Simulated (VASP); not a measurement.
# Ni (P6_3/mmc) in VASP: notebook

The runs below take Ni through single point, relaxation of cell and atoms, with PBEsol.

Everything below comes from runs of VASP 6.6.1. Logs are shortened: lines on timing, memory, paths and dates and some standing lists are left out, and cuts for length are marked.

## Step 1: The cell of the first run

It takes space group P6_3/mmc (No. 194, hexagonal). Conventional cell: a = 2.476 Å, b = 2.476 Å, c = 4.070 Å, α = 90.00°, β = 90.00°, γ = 120.00°. Ni (site symmetry -6m2) has 12 Ni at 2.48 to 2.49 Å within 3.3 Å.

## Step 2: Single point, PBEsol (volume scaled by 1.04)

INCAR

```
PREC     = Accurate       # precision mode
ENCUT    = 520            # plane-wave cutoff, eV
EDIFF    = 1E-6           # SCF threshold, eV
ISMEAR   = -1             # smearing method
SIGMA    = 0.1            # smearing width, eV
LREAL    = False          # projectors in reciprocal space
LASPH    = True           # aspherical terms in the spheres
NELM     = 100            # most SCF steps
ALGO     = Normal         # electronic algorithm
ISIF     = 2              # what is computed and relaxed
LWAVE    = False          # write WAVECAR
LCHARG   = False          # write CHGCAR
GGA      = PS             # functional
NBANDS   = 17             # bands
```

KPOINTS

```
Automatic mesh
0
Gamma
  17 17 9
```

POSCAR

```
Ni
1.0
    2.4756220379      0.0000000000      0.0000000000
   -1.2378110189      2.1439515750      0.0000000000
    0.0000000000      0.0000000000      4.0703984720
Ni
2
Direct
    0.3333333333      0.6666666667      0.2500000000
    0.6666666667      0.3333333333      0.7500000000
```

Potentials or basis: VASP PAW PBE potentials, release 64 (Ni).

The run is started by

```bash
$ cat potpaw_PBE.64/Ni/POTCAR > POTCAR
$ mpirun -np 1 vasp_std > vasp.out
```

OUTCAR:

```text
PREC = Accurate
   ENCUT = 520
   EDIFF = 1E-6
   ISMEAR = -1
   LREAL = False
   LASPH = True
   NELM = 100
   ISIF = 2
   GGA = PS

 ion  position               nearest neighbor table
   1  0.333  0.667  0.250-   2 2.49   2 2.49   2 2.49   2 2.49   2 2.49   2 2.49
   2  0.667  0.333  0.750-   1 2.49   1 2.49   1 2.49   1 2.49   1 2.49   1 2.49

  LATTYP: Found a hexagonal cell.
 ALAT       =     2.4756220379
 C/A-ratio  =     1.6441922110

  Lattice vectors:

 A1 = (   2.4756220379,   0.0000000000,   0.0000000000)
 A2 = (  -1.2378110189,   2.1439515750,   0.0000000000)
 A3 = (   0.0000000000,   0.0000000000,   4.0703984720)

Analysis of symmetry for initial positions (statically):
=====================================================================
 Subroutine PRICEL returns:
 Original cell was already a primitive cell.

 Routine SETGRP: Setting up the symmetry group for a
 hexagonal supercell.

 Subroutine GETGRP returns: Found 24 space group operations
 (whereof 12 operations were pure point group operations)
 out of a pool of 24 trial point group operations.

The static configuration has the point symmetry D_3d.
 The point group associated with its full space group is D_6h.

Analysis of symmetry for dynamics (positions and initial velocities):
=====================================================================
 Subroutine PRICEL returns:
 Original cell was already a primitive cell.

 Routine SETGRP: Setting up the symmetry group for a
 hexagonal supercell.

 Subroutine GETGRP returns: Found 24 space group operations
 (whereof 12 operations were pure point group operations)
 out of a pool of 24 trial point group operations.

The dynamic configuration has the point symmetry D_3d.
 The point group associated with its full space group is D_6h.

 Subroutine INISYM returns: Found 24 space group operations
 (whereof 12 operations are pure point group operations),
 and found     1 'primitive' translations

----------------------------------------------------------------------------------------

                                     Primitive cell

  volume of cell :      21.6041

  direct lattice vectors                    reciprocal lattice vectors
     2.475622038  0.000000000  0.000000000     0.403938883  0.233214223  0.000000000
    -1.237811019  2.143951575  0.000000000     0.000000000  0.466428445  0.000000000
     0.000000000  0.000000000  4.070398472     0.000000000  0.000000000  0.245676193

  length of vectors
     2.475622038  2.475622038  4.070398472     0.466428445  0.466428445  0.245676193

  position of ions in fractional coordinates (direct lattice)
     0.333333333  0.666666667  0.250000000
     0.666666667  0.333333333  0.750000000

  ion indices of the primitive-cell ions
   primitive index   ion index
                 1           1
                 2           2

----------------------------------------------------------------------------------------

 KPOINTS: Automatic mesh

Automatic generation of k-mesh.
 Grid dimensions read from file:
 generate k-points for:   17   17    9

 Generating k-lattice:

  Cartesian coordinates                     Fractional coordinates (reciprocal lattice)
     0.023761111  0.013718484  0.000000000     0.058823529  0.000000000  0.000000000
     0.000000000  0.027436967  0.000000000     0.000000000  0.058823529  0.000000000
     0.000000000  0.000000000  0.027297355     0.000000000  0.000000000  0.111111111

  Length of vectors
     0.027436967  0.027436967  0.027297355

  Shift w.r.t. Gamma in fractional coordinates (k-lattice)
     0.000000000  0.000000000  0.000000000

 Subroutine IBZKPT returns following result:
 ===========================================

 Found    165 irreducible k-points:

 Following reciprocal coordinates:
            Coordinates               Weight
  0.000000  0.000000  0.000000      1.000000
  0.058824 -0.000000  0.000000      6.000000
  0.117647  0.000000  0.000000      6.000000
  0.176471 -0.000000  0.000000      6.000000
  0.235294  0.000000  0.000000      6.000000
  0.294118  0.000000  0.000000      6.000000
[... 16 lines left out ...]
  0.411765  0.117647  0.000000     12.000000
  0.176471  0.176471  0.000000      6.000000
 [... further k-points ...]
   k-points           NKPTS =    165   k-points in BZ     NKDIM =    165   number of bands    NBANDS=     17
   number of dos      NEDOS =    301   number of ions     NIONS =      2
   total plane-waves  NPLWV =   9720
   dimension x,y,z NGX =    18 NGY =   18 NGZ =   30
   dimension x,y,z NGXF=    36 NGYF=   36 NGZF=   60
   ions per type =               2
   NGX,Y,Z   is equivalent  to a cutoff of  12.09, 12.09, 12.25 a.u.
   NGXF,Y,Z  is equivalent  to a cutoff of  24.18, 24.18, 24.51 a.u.
 SYSTEM =  unknown system
   PREC   = accura    normal or accurate (medium, high low for compatibility)
   ISTART =      0    job   : 0-new  1-cont  2-samecut
   ICHARG =      2    charge: 1-file 2-atom 10-const
   ISPIN  =      1    spin polarized calculation?
   LNONCOLLINEAR =      F non collinear calculations
   LSORBIT =      F    spin-orbit coupling
   LASPH  =      T    aspherical Exc in radial PAW
   ENCUT  =  520.0 eV  38.22 Ry    6.18 a.u.   4.60  4.60  7.57*2*pi/ulx,y,z
   NELM   =    100;   NELMIN=  2; NELMDL= -5     # of ELM steps
   EDIFF  = 0.1E-05   stopping-criterion for ELM
   LREAL  =      F    real-space projection
   EDIFFG = 0.1E-04   stopping-criterion for IOM
   NSW    =      0    number of steps for IOM
   IBRION =     -1    ionic relax: 0-MD 1-quasi-New 2-CG
   NFREE  =      0    steps in history (QN), initial steepest desc. (CG)
   ISIF   =      2    stress and relaxation
   ISYM   =      2    0-nonsym 1-usesym 2-fastsym
   POTIM  = 0.5000    time-step for ionic-motion
   TEBEG  =    0.0;   TEEND  =   0.0 temperature during run
   PSTRESS=    0.0 pullay stress
   NELECT =      20.0000    total number of electrons
   NUPDOWN=      -1.0000    fix difference up-down
   EMIN   =  10.00;   EMAX   =-10.00  energy-range for DOS
   EFERMI =   0.00;   METHOD = LEGACY
   ISMEAR =    -1;   SIGMA  =   0.10  broadening in eV -4-tet -1-fermi 0-gaus
   EFERMI_NEDOS =   21; number of points for ismear=-14 and -15
   IALGO  =     38    algorithm
   IMIX   =      4    mixing-type and parameters
     AMIX     =   0.40;   BMIX     =  1.00
     AMIX_MAG =   1.60;   BMIX_MAG =  1.00
  volume/ion in A,a.u.               =      10.80        72.90
  Fermi-wavevector in a.u.,A,eV,Ry     =   1.595534  3.015122 34.636746  2.545729
  Thomas-Fermi vector in A             =   2.693438
   LORBIT       =      0    0 simple, 1 ext, 2 COOP (PROOUT), +10 PAW based schemes
   GGA     = PS    functional components
   LHFCALC =     F    Hartree Fock is set to
   AEXX    =    0.0000 exact exchange contribution
   IVDW    =     0    specifies the selected vdW correction
   LEPSILON=     F    determine dielectric tensor
   LRPA    =     F    only Hartree local field effects (RPA)
 non-spin polarized calculation
  energy-cutoff  :      520.00
  volume of cell :       21.60
 maximum number of plane-waves:       597
   NGX =  9   NGY =  9   NGZ = 15

 number of electron      20.0000007 magnetization

 Free energy of the ion-electron system (eV)
  ---------------------------------------------------
  ext. energy  EPLUGINS =         0.00000000
  ---------------------------------------------------
  free energy    TOTEN  =       -12.20072105 eV

  energy without entropy =      -12.01221592  energy(sigma->0) =      -12.10646849

 E-fermi :   9.1471     XC(G=0): -13.4753

 val. band max:        9.1454225298   @ k =   0.3529   0.0000   0.0000
 cond. band min:       9.1471680968   @ k =   0.2353   0.1176   0.2222
 fundamental gap:      0.0017455669
 Fermi energy:         9.1470544151

 k-point     1 :       0.0000    0.0000    0.0000
  band No.  band energies     occupation
      1       0.1739      2.00000
      2       4.6200      2.00000
      3       7.2118      2.00000
      4       7.3045      2.00000
      5       7.3045      2.00000
      6       7.5818      2.00000
[... 9 lines left out ...]
     16      33.9450      0.00000
     17      34.8717      0.00000

 k-point     2 :       0.0588   -0.0000    0.0000
  band No.  band energies     occupation
      1       0.2957      2.00000
      2       4.6983      2.00000
      3       7.1219      2.00000
      4       7.3585      2.00000
      5       7.3785      2.00000
      6       7.5526      2.00000
[... 9 lines left out ...]
     16      32.5743      0.00000
     17      34.7773      0.00000

 k-point     3 :       0.1176    0.0000    0.0000
  band No.  band energies     occupation
      1       0.6562      2.00000
      2       4.9166      2.00000
      3       6.9610      2.00000
      4       7.3945      2.00000
      5       7.4296      2.00000
      6       7.5158      2.00000
[... 9 lines left out ...]
     16      31.6978      0.00000
     17      34.6800      0.00000

 k-point     4 :       0.1765   -0.0000    0.0000
  band No.  band energies     occupation
      1       1.2393      2.00000
      2       5.2177      2.00000
      3       6.7773      2.00000
      4       6.8332      2.00000
      5       7.3229      2.00000
      6       7.7352      2.00000
[... 9 lines left out ...]
     16      30.9915      0.00000
     17      32.4653      0.00000
[... 343 lines left out ...]
      1       4.7802      2.00000
      2       5.4983      2.00000
      3       5.6174      2.00000
      4       6.5834      2.00000
      5       7.1377      2.00000
      6       7.3855      2.00000
[... 9 lines left out ...]
     16      23.7757      0.00000
     17      24.8462      0.00000

 k-point    23 :       0.4118    0.1176    0.0000
  band No.  band energies     occupation
      1       5.1309      2.00000
      2       5.3881      2.00000
      3       5.5469      2.00000
      4       6.7458      2.00000
      5       7.1521      2.00000
      6       7.2772      2.00000
[... 9 lines left out ...]
     16      22.2758      0.00000
     17      23.4254      0.00000

 k-point    24 :       0.1765    0.1765    0.0000
  band No.  band energies     occupation
      1       3.1368      2.00000
      2       5.8588      2.00000
      3       6.0280      2.00000
      4       6.2499      2.00000
      5       7.2135      2.00000
      6       7.2805      2.00000
[... 9 lines left out ...]
     16      29.0903      0.00000
     17      29.5712      0.00000

 [... further k-points ...]
[... 5 lines left out ...]
  --------------------------------------------------------------------------------------
  -------------------------------------------------------------------------------------
  Total       -1.0860665     -1.0860665     -1.0964953     -0.0000000      0.0000000      0.0000000
  in kB      -80.5435498    -80.5435498    -81.3169591     -0.0000000      0.0000000      0.0000000
  external PRESSURE =     -80.8013529 kB  Pullay stress =       0.0000000 kB

 VOLUME and BASIS-vectors are now :
 -----------------------------------------------------------------------------
  energy-cutoff  :      520.00
  volume of cell :       21.60
      direct lattice vectors                 reciprocal lattice vectors
     2.475622038  0.000000000  0.000000000     0.403938883  0.233214223  0.000000000
    -1.237811019  2.143951575  0.000000000     0.000000000  0.466428445  0.000000000
     0.000000000  0.000000000  4.070398472     0.000000000  0.000000000  0.245676193

 POSITION                                       TOTAL-FORCE (eV/Angst)
 -----------------------------------------------------------------------------------
     -0.00000      1.42930      1.01760        -0.000000      0.000000      0.000000
      1.23781      0.71465      3.05280         0.000000     -0.000000      0.000000
 -----------------------------------------------------------------------------------
    total drift:                                0.000000      0.000000     -0.000000

  FREE ENERGIE OF THE ION-ELECTRON SYSTEM (eV)
  ---------------------------------------------------
  free  energy   TOTEN  =       -12.2007210497 eV

  energy  without entropy=      -12.0122159248  energy(sigma->0) =      -12.10646849
```

Run time: 28 s. Hardware: 1 thread of Intel Xeon Platinum 8488C (Sapphire Rapids), shared host; peak memory 0.16 GiB.

What came out:

```
Free energy            : -12.2007 eV
Pressure               : -8.1 GPa
Band gap on the k mesh : zero (band 10 reaches 9.23 eV, above the bottom of band 11 at 8.75 eV)
```

Levels at points of the mesh, in eV from the Fermi level:
| k point | band 8 | band 9 | band 10 | band 11 | band 12 | band 13 |
| --- | --- | --- | --- | --- | --- | --- |
| (0.00, 0.00, 0.00) | -1.13 | -1.13 | -0.30 | -0.17 | -0.17 | 5.96 |

Caveat: the PAW data sets were made with another functional, which shifts forces and pressure a little; the run has no spin polarisation. Spin polarisation is off, so any magnetic state and its effect on volume and gap are missing.

[end of part 1 of 3]
